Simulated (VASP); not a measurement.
Crystal: CdTe.

```xyz
2
Lattice="-0.0109 3.2690 3.2690 3.2690 -0.0109 3.2690 3.2690 3.2690 -0.0109" Properties=species:S:1:pos:R:3 pbc="T T T"
Cd   -0.0022   -0.0022   -0.0022
Te    1.6340    1.6340    1.6340
```

This cell differs from its parent crystal: strain along [111] -0.5%.

Base run:

* Program: VASP 6.6.1
* Functional: PBE
* Potentials or basis: VASP PAW PBE potentials, release 64 (Cd, Te)
* Cutoff: 500 eV
* k mesh: 4 × 4 × 4
* Occupations: gaussian, width 0.01 eV
* Spin: no spin polarisation

Its results: band gap on the k mesh 0.65 eV, direct; pressure 1.5 GPa.

Task: The run is repeated on the same cell with these changes: functional from PBE to r2SCAN; cutoff from 500 eV to 520 eV; k mesh from 4 × 4 × 4 to 6 × 6 × 6. What comes out?

Result: Band gap on the k mesh 1.15 eV, direct; pressure 0.3 GPa.

Several settings changed at once, so the effect can't be laid on one alone.

Caveats: spin-orbit coupling is left out, which moves the levels of the heavy elements; the PAW data sets were made with another functional, which shifts forces and pressure a little (some runs).

Wall times with 2 atoms in the input: PBE single point, 9.8 s on one MPI rank of Intel Xeon 6975P-C (Granite Rapids); r2SCAN single point, 73 s on one MPI rank of Intel Xeon Platinum 8488C (Sapphire Rapids). The times give a sense of scale, and aren't a controlled comparison. The hosts were shared with other jobs.
